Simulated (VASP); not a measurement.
# W (Fm-3m) in VASP: a series of runs

The runs below take W through relaxation of cell and atoms, single point, with LDA.

Program: VASP 6.6.1. These are calculated values, not measurements. Logs are shortened: lines on timing, memory, paths and dates and some standing lists are left out, and cuts for length are marked.

## Step 1: The cell of the first run

The structure is cubic, space group Fm-3m (No. 225). Conventional cell: a = 3.992 Å, b = 3.992 Å, c = 3.992 Å, α = 90.00°, β = 90.00°, γ = 90.00°. Within 3.7 Å of W (site symmetry m-3m) lie 12 W at 2.82 Å.

This isn't the form of W at room conditions, which is bcc.

## Step 2: Relaxation of cell and atoms, LDA

The input, INCAR:

```
PREC = Accurate
ENCUT = 500
EDIFF = 1E-7
ISMEAR = 0
SIGMA = 0.1
LREAL = F
LASPH = T
NELM = 120
ALGO = Normal
ISIF = 3
LWAVE = F
LCHARG = F
IBRION = 2
NSW = 100
EDIFFG = -0.002
GGA_COMPAT = F
NELMIN = 4
```

The input, KPOINTS:

```
Automatic mesh
0
Gamma
  14 14 14
```

The input, POSCAR:

```
W
1.0
    0.0000000000      1.9958246225      1.9958246225
    1.9958246225      0.0000000000      1.9958246225
    1.9958246225      1.9958246225      0.0000000000
W
1
Direct
    0.0000000000      0.0000000000      0.0000000000
```

Potentials or basis: VASP PAW LDA potentials, release 64 (W_sv).

Run with:

```
cat potpaw_LDA.64/W_sv/POTCAR > POTCAR
mpirun -np 1 vasp_std > vasp.out
```

OUTCAR:

```text
PREC = Accurate
   ENCUT = 500
   EDIFF = 1E-7
   ISMEAR = 0
   LREAL = F
   LASPH = T
   NELM = 120
   ISIF = 3
   IBRION = 2
   NSW = 100
   EDIFFG = -0.002
   NELMIN = 4

 ion  position               nearest neighbor table
   1  0.000  0.000  0.000-

  LATTYP: Found a face centered cubic cell.
 ALAT       =     3.9916492450

  Lattice vectors:

 A1 = (   0.0000000000,   1.9958246225,   1.9958246225)
 A2 = (   1.9958246225,   0.0000000000,   1.9958246225)
 A3 = (   1.9958246225,   1.9958246225,   0.0000000000)

Analysis of symmetry for initial positions (statically):
=====================================================================
 Subroutine PRICEL returns:
 Original cell was already a primitive cell.

 Routine SETGRP: Setting up the symmetry group for a
 face centered cubic supercell.

 Subroutine GETGRP returns: Found 48 space group operations
 (whereof 48 operations were pure point group operations)
 out of a pool of 48 trial point group operations.

The static configuration has the point symmetry O_h .

Analysis of symmetry for dynamics (positions and initial velocities):
=====================================================================
 Subroutine PRICEL returns:
 Original cell was already a primitive cell.

 Routine SETGRP: Setting up the symmetry group for a
 face centered cubic supercell.

 Subroutine GETGRP returns: Found 48 space group operations
 (whereof 48 operations were pure point group operations)
 out of a pool of 48 trial point group operations.

The dynamic configuration has the point symmetry O_h .

 Subroutine INISYM returns: Found 48 space group operations
 (whereof 48 operations are pure point group operations),
 and found     1 'primitive' translations

----------------------------------------------------------------------------------------

                                     Primitive cell

  volume of cell :      15.9000

  direct lattice vectors                    reciprocal lattice vectors
     0.000000000  1.995824623  1.995824623    -0.250523014  0.250523014  0.250523014
     1.995824623  0.000000000  1.995824623     0.250523014 -0.250523014  0.250523014
     1.995824623  1.995824623  0.000000000     0.250523014  0.250523014 -0.250523014

  length of vectors
     2.822522249  2.822522249  2.822522249     0.433918589  0.433918589  0.433918589

  position of ions in fractional coordinates (direct lattice)
     0.000000000  0.000000000  0.000000000

  ion indices of the primitive-cell ions
   primitive index   ion index
                 1           1

----------------------------------------------------------------------------------------

 KPOINTS: Automatic mesh

Automatic generation of k-mesh.
 Grid dimensions read from file:
 generate k-points for:   14   14   14

 Generating k-lattice:

  Cartesian coordinates                     Fractional coordinates (reciprocal lattice)
    -0.017894501  0.017894501  0.017894501     0.071428571  0.000000000  0.000000000
     0.017894501 -0.017894501  0.017894501     0.000000000  0.071428571  0.000000000
     0.017894501  0.017894501 -0.017894501     0.000000000  0.000000000  0.071428571

  Length of vectors
     0.030994185  0.030994185  0.030994185

  Shift w.r.t. Gamma in fractional coordinates (k-lattice)
     0.000000000  0.000000000  0.000000000

 Subroutine IBZKPT returns following result:
 ===========================================

 Found    104 irreducible k-points:

 Following reciprocal coordinates:
            Coordinates               Weight
  0.000000  0.000000  0.000000      1.000000
  0.071429  0.000000  0.000000      8.000000
  0.142857  0.000000  0.000000      8.000000
  0.214286  0.000000  0.000000      8.000000
  0.285714  0.000000  0.000000      8.000000
  0.357143  0.000000  0.000000      8.000000
[... 16 lines left out ...]
  0.214286  0.142857  0.000000     24.000000
  0.285714  0.142857  0.000000     24.000000
 [... further k-points ...]
   k-points           NKPTS =    104   k-points in BZ     NKDIM =    104   number of bands    NBANDS=     11
   number of dos      NEDOS =    301   number of ions     NIONS =      1
   total plane-waves  NPLWV =  13824
   dimension x,y,z NGX =    24 NGY =   24 NGZ =   24
   dimension x,y,z NGXF=    48 NGYF=   48 NGZF=   48
   ions per type =               1
   NGX,Y,Z   is equivalent  to a cutoff of  14.14, 14.14, 14.14 a.u.
   NGXF,Y,Z  is equivalent  to a cutoff of  28.27, 28.27, 28.27 a.u.
 SYSTEM =  unknown system
   PREC   = accura    normal or accurate (medium, high low for compatibility)
   ISTART =      0    job   : 0-new  1-cont  2-samecut
   ICHARG =      2    charge: 1-file 2-atom 10-const
   ISPIN  =      1    spin polarized calculation?
   LNONCOLLINEAR =      F non collinear calculations
   LSORBIT =      F    spin-orbit coupling
   LASPH  =      T    aspherical Exc in radial PAW
   ENCUT  =  500.0 eV  36.75 Ry    6.06 a.u.   5.15  5.15  5.15*2*pi/ulx,y,z
   NELM   =    120;   NELMIN=  4; NELMDL= -5     # of ELM steps
   EDIFF  = 0.1E-06   stopping-criterion for ELM
   LREAL  =      F    real-space projection
   EDIFFG = -.2E-02   stopping-criterion for IOM
   NSW    =    100    number of steps for IOM
   IBRION =      2    ionic relax: 0-MD 1-quasi-New 2-CG
   NFREE  =      1    steps in history (QN), initial steepest desc. (CG)
   ISIF   =      3    stress and relaxation
   ISYM   =      2    0-nonsym 1-usesym 2-fastsym
   POTIM  = 0.5000    time-step for ionic-motion
   TEBEG  =    0.0;   TEEND  =   0.0 temperature during run
   PSTRESS=    0.0 pullay stress
   NELECT =      14.0000    total number of electrons
   NUPDOWN=      -1.0000    fix difference up-down
   EMIN   =  10.00;   EMAX   =-10.00  energy-range for DOS
   EFERMI =   0.00;   METHOD = LEGACY
   ISMEAR =     0;   SIGMA  =   0.10  broadening in eV -4-tet -1-fermi 0-gaus
   EFERMI_NEDOS =   21; number of points for ismear=-14 and -15
   IALGO  =     38    algorithm
   IMIX   =      4    mixing-type and parameters
     AMIX     =   0.40;   BMIX     =  1.00
     AMIX_MAG =   1.60;   BMIX_MAG =  1.00
  volume/ion in A,a.u.               =      15.90       107.30
  Fermi-wavevector in a.u.,A,eV,Ry     =   1.569104  2.965177 33.498743  2.462088
  Thomas-Fermi vector in A             =   2.671036
   LORBIT       =      0    0 simple, 1 ext, 2 COOP (PROOUT), +10 PAW based schemes
   GGA     = CA    functional components
   LHFCALC =     F    Hartree Fock is set to
   AEXX    =    0.0000 exact exchange contribution
   IVDW    =     0    specifies the selected vdW correction
   LEPSILON=     F    determine dielectric tensor
   LRPA    =     F    only Hartree local field effects (RPA)
 conjugate gradient relaxation of ions
 non-spin polarized calculation
 Gauss-broadening in eV      SIGMA  =   0.10
  energy-cutoff  :      500.00
  volume of cell :       15.90
 maximum number of plane-waves:       415
 NGX is ok and might be reduce to    24

--------------------------------------- Ionic step        1  -------------------------------------------

 number of electron      14.0000000 magnetization

 Free energy of the ion-electron system (eV)
  ---------------------------------------------------
  ext. energy  EPLUGINS =         0.00000000
  ---------------------------------------------------
  free energy    TOTEN  =       -13.61373063 eV

  energy without entropy =      -13.60752366  energy(sigma->0) =      -13.61062714

------------------------ aborting loop because EDIFF is reached ----------------------------------------

  FORCE on cell =-STRESS in cart. coord.  units (eV):
  Direction    XX          YY          ZZ          XY          YZ          ZX
  --------------------------------------------------------------------------------------
  -------------------------------------------------------------------------------------
  Total       -0.2397429     -0.2397429     -0.2397429      0.0000000      0.0000000      0.0000000
  in kB      -24.1579068    -24.1579068    -24.1579068      0.0000000      0.0000000      0.0000000
  external PRESSURE =     -24.1579068 kB  Pullay stress =       0.0000000 kB

 VOLUME and BASIS-vectors are now :
 -----------------------------------------------------------------------------
  energy-cutoff  :      500.00
  volume of cell :       15.90
      direct lattice vectors                 reciprocal lattice vectors
     0.000000000  1.995824623  1.995824623    -0.250523014  0.250523014  0.250523014
     1.995824623  0.000000000  1.995824623     0.250523014 -0.250523014  0.250523014
     1.995824623  1.995824623  0.000000000     0.250523014  0.250523014 -0.250523014
[... 71 lines left out ...]
 POSITION                                       TOTAL-FORCE (eV/Angst)
 -----------------------------------------------------------------------------------
      0.00000     -0.00000      0.00000         0.000000      0.000000      0.000000
 -----------------------------------------------------------------------------------
    total drift:                                0.000000      0.000000      0.000000

  FREE ENERGIE OF THE ION-ELECTRON SYSTEM (eV)
  ---------------------------------------------------
  free  energy   TOTEN  =       -13.6146715257 eV

  energy  without entropy=      -13.6084506093  energy(sigma->0) =      -13.61156107

--------------------------------------- Ionic step        4  -------------------------------------------

 number of electron      13.9999999 magnetization

 Free energy of the ion-electron system (eV)
  ---------------------------------------------------
  ext. energy  EPLUGINS =         0.00000000
  ---------------------------------------------------
  free energy    TOTEN  =       -13.61467159 eV

  energy without entropy =      -13.60845054  energy(sigma->0) =      -13.61156106

 E-fermi :  10.8691     XC(G=0): -13.8460

 val. band max:       10.8445915847   @ k =  -0.1429   0.0714   0.0000
 cond. band min:      10.8798478162   @ k =   0.2143   0.1429   0.0714
 fundamental gap:      0.0352562315
 Fermi energy:        10.8690935997

 k-point     1 :       0.0000    0.0000    0.0000
  band No.  band energies     occupation
      1     -62.2472      2.00000
      2     -26.0683      2.00000
      3     -26.0683      2.00000
      4     -26.0683      2.00000
      5       1.8079      2.00000
      6      10.2734      2.00000
      7      10.2734      2.00000
      8      10.2734      2.00000
      9      13.5433      0.00000
     10      13.5433      0.00000
     11      23.8314      0.00000

 k-point     2 :       0.0714    0.0000    0.0000
  band No.  band energies     occupation
      1     -62.2407      2.00000
      2     -26.1394      2.00000
      3     -26.0772      2.00000
      4     -26.0772      2.00000
      5       2.0437      2.00000
      6      10.0951      2.00000
      7      10.3828      2.00000
      8      10.3828      2.00000
      9      13.4418      0.00000
     10      13.4418      0.00000
     11      24.3011      0.00000
[... 295 lines left out ...]
 k-point    24 :       0.2857    0.1429    0.0000
  band No.  band energies     occupation
      1     -62.1695      2.00000
      2     -26.7493      2.00000
      3     -26.2516      2.00000
      4     -26.2381      2.00000
      5       4.6343      2.00000
      6       8.4831      2.00000
      7      10.4647      2.00000
      8      11.4999      0.00000
      9      12.9572      0.00000
     10      14.6635      0.00000
     11      25.8603      0.00000

 [... further k-points ...]

------------------------ aborting loop because EDIFF is reached ----------------------------------------

  FORCE on cell =-STRESS in cart. coord.  units (eV):
  Direction    XX          YY          ZZ          XY          YZ          ZX
  --------------------------------------------------------------------------------------
  -------------------------------------------------------------------------------------
  Total        0.0013458      0.0013458      0.0013458      0.0000000      0.0000000      0.0000000
  in kB        0.1366871      0.1366871      0.1366871      0.0000000      0.0000000      0.0000000
  external PRESSURE =       0.1366871 kB  Pullay stress =       0.0000000 kB

 VOLUME and BASIS-vectors are now :
 -----------------------------------------------------------------------------
  energy-cutoff  :      500.00
  volume of cell :       15.77
      direct lattice vectors                 reciprocal lattice vectors
     0.000000000  1.990576292  1.990576292    -0.251183540  0.251183540  0.251183540
     1.990576292 -0.000000000  1.990576292     0.251183540 -0.251183540  0.251183540
     1.990576292  1.990576292  0.000000000     0.251183540  0.251183540 -0.251183540

 POSITION                                       TOTAL-FORCE (eV/Angst)
 -----------------------------------------------------------------------------------
      1.99058      3.98115      1.99058         0.000000     -0.000000     -0.000000
 -----------------------------------------------------------------------------------
    total drift:                               -0.000000     -0.000000      0.000000

  FREE ENERGIE OF THE ION-ELECTRON SYSTEM (eV)
  ---------------------------------------------------
  free  energy   TOTEN  =       -13.6146715894 eV

  energy  without entropy=      -13.6084505385  energy(sigma->0) =      -13.61156106

 reached required accuracy - stopping structural energy minimisation
```

It took 19 s on 1 thread of Intel Xeon (Emerald Rapids), shared host; peak memory 0.15 GiB.

Results:

```yaml
Free_energy: -13.6147 eV
Relaxed_volume: 15.77 Å³/atom
Relaxed_cell: a = 2.815 Å, b = 2.815 Å, c = 2.815 Å, α = 60.00°, β = 60.00°, γ = 60.00°
Space_group_after_relaxing_to_0.1_Å: Fm-3m (No. 225)
Energy_gained_by_relaxing: 0.9 meV/atom
Ionic_steps: 4
Pressure_after_relaxing: 0.0 GPa
Band_gap_on_the_k_mesh: zero (bands 7 and 8 overlap by 4.06 eV)
```

Step by step:
```csv
step,energy change (eV),largest force (eV/Å),pressure (GPa),volume (Å³)
1,0.0000,0.0000,-2.42,15.90
2,0.0105,0.0000,8.93,15.35
3,-0.0009,0.0000,-0.03,15.78
4,-0.0009,0.0000,0.01,15.77
```

Final structure:
```
W
1.0
     0.00000    1.99058    1.99058
     1.99058    0.00000    1.99058
     1.99058    1.99058    0.00000
W
1
Cartesian
  1.9906 3.9812 1.9906
```

Caveat: spin-orbit coupling is left out, which moves the levels of the heavy elements.

## Step 3: Single point, LDA

The input, INCAR:

```
ALGO = Normal
EDIFF = 1E-6
ENCUT = 500
GGA_COMPAT = F
ISIF = 2
ISMEAR = 0
LASPH = T
LCHARG = T
LELF = T
LREAL = F
LVHAR = T
LWAVE = F
NBANDS = 13
NELM = 120
PREC = Accurate
SIGMA = 0.1
```

The input, KPOINTS:

```
k-points
0
Gamma
  8 8 8
```

POSCAR is that of step 2.

Potentials or basis: VASP PAW LDA potentials, release 64 (W_sv).

Run with:

```
cat potpaw_LDA.64/W_sv/POTCAR > POTCAR
mpirun -np 1 vasp_std > vasp.out
```

It took 5 s on 1 thread of Intel Xeon 8481C, shared host; peak memory 0.13 GiB.

The run converged. Its results:

| Quantity | Value |
| --- | --- |
| Free energy | -13.6210 eV |
| Pressure | -2.3 GPa |
| Band gap on the k mesh | zero (bands 7 and 8 overlap by 4.01 eV) |

Levels at points of the mesh, in eV from the Fermi level:
| k point | band 5 | band 6 | band 7 | band 8 | band 9 | band 10 |
| --- | --- | --- | --- | --- | --- | --- |
| (0.00, 0.00, 0.00) | -8.98 | -0.56 | -0.56 | -0.56 | 2.68 | 2.68 |
| (0.50, 0.00, 0.00) | -5.67 | -0.80 | -0.80 | 0.97 | 5.30 | 5.30 |
| (0.50, 0.50, 0.00) | -5.62 | -4.65 | 3.45 | 5.25 | 6.08 | 6.08 |

Caveat: spin-orbit coupling is left out, which moves the levels of the heavy elements.

The gap in the log of VASP goes by the Fermi energy; the results here count the filled bands.